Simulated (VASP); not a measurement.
Ga:

```
CELL_PARAMETERS angstrom
2.77842 0.00000 0.00000
0.00000 3.28161 0.00000
-1.34343 0.00000 3.99027
ATOMIC_POSITIONS crystal
Ga 0.13460 0.75000 0.77017
Ga 0.86540 0.25000 0.22983
```

Base run:

```yaml
Program: VASP 6.6.1
Functional: PBE
Potentials_or_basis: VASP PAW PBE potentials, release 64 (Ga_d)
Cutoff: 500 eV
k_mesh: 10 × 8 × 7
Occupations: gaussian, width 0.02 eV
Spin: no spin polarisation
```

Its results: band gap on the k mesh zero (bands 13 and 14 overlap by 8.32 eV); pressure 3.1 GPa; largest force 0.086 eV/Å.

The run is repeated on the same cell with these changes: k mesh from 10 × 8 × 7 to 4 × 3 × 3; occupations from gaussian, width 0.02 eV to fermi-dirac, width 0.02 eV. What comes out?

Band gap on the k mesh zero (bands 13 and 14 overlap by 3.45 eV); pressure 4.3 GPa; largest force 0.515 eV/Å.

Caveats: some runs use coarse meshes; the cell stands under pressure (at least some runs).

Run times: of two timed runs behind this (PBE single point; inputs of 2 atoms), the shorter took 8.8 s of wall time and the longer 50 s, on one MPI rank of Intel Xeon Platinum 8259CL (Skylake/Cascade Lake). The hosts were shared with other jobs, which can slow a run.
